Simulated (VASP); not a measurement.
Wanted: the native input for a VASP 6.6.1 run.

| Item | Value |
| --- | --- |
| Task | electric field gradients |
| Functional | LDA |
| Potentials or basis | VASP PAW LDA potentials, release 64 (Pb_d, O_h) |
| Cutoff | 1000 eV |
| k mesh | 7 × 7 × 6 |
| Occupations | fermi-dirac, width 0.03 eV |
| Spin | no spin polarisation |
| Dipole correction | no |
| Further INCAR settings | ALGO = Normal; EDIFF = 1e-08; NBANDS = 28 |

The structure of PbO lies in POSCAR:

```
PbO
1.0
    3.9206853073      0.0000000000      0.0000000000
    0.0000000000      3.9206853073      0.0000000000
    0.0000000000      0.0000000000      4.9541268149
Pb O
2 2
Direct
    0.0000000000      0.5000000000      0.2351000000
    0.5000000000      0.0000000000      0.7649000000
    0.0000000000      0.0000000000      0.0000000000
    0.5000000000      0.5000000000      0.0000000000
```

These files were run (other wordings do the same):

INCAR

```
SYSTEM = PbO
PREC = Accurate ; ENCUT = 1000
EDIFF = 1E-8 ; ISMEAR = -1
SIGMA = 0.03 ; LREAL = .FALSE.
LASPH = .TRUE. ; NELM = 120
ALGO = Normal ; ISIF = 2
LWAVE = .FALSE. ; LCHARG = .FALSE.
GGA = CA ; LEFG = .TRUE.
NBANDS = 28 ; GGA_COMPAT = .FALSE.
```

KPOINTS

```
regular mesh
0
G
  7 7 6
  0 0 0
```

Potentials or basis: VASP PAW LDA potentials, release 64 (Pb_d, O_h).

Run with:

```console
$ cat potpaw_LDA.64/Pb_d/POTCAR potpaw_LDA.64/O_h/POTCAR > POTCAR
$ mpirun -np 1 vasp_std > vasp.out
```

Results of the run:

```
Pressure                                : 2.2 GPa
Largest force                           : 0.486 eV/Å
Band gap on the k mesh                  : 1.38 eV (least direct gap 2.27 eV)
Largest electric field gradient by atom : Pb -239.5; O -3.2 V/Å²
```

Caveat: without QUAD_EFG the Cq values of the log hold for a quadrupole moment of 1 mb, not for the nuclei; spin-orbit coupling is left out, which moves the levels of the heavy elements.

Wall time 2.3 min on 1 thread of Intel(R) Xeon(R) 6975P-C (Granite Rapids) (shared host), peak memory 0.34 GiB.
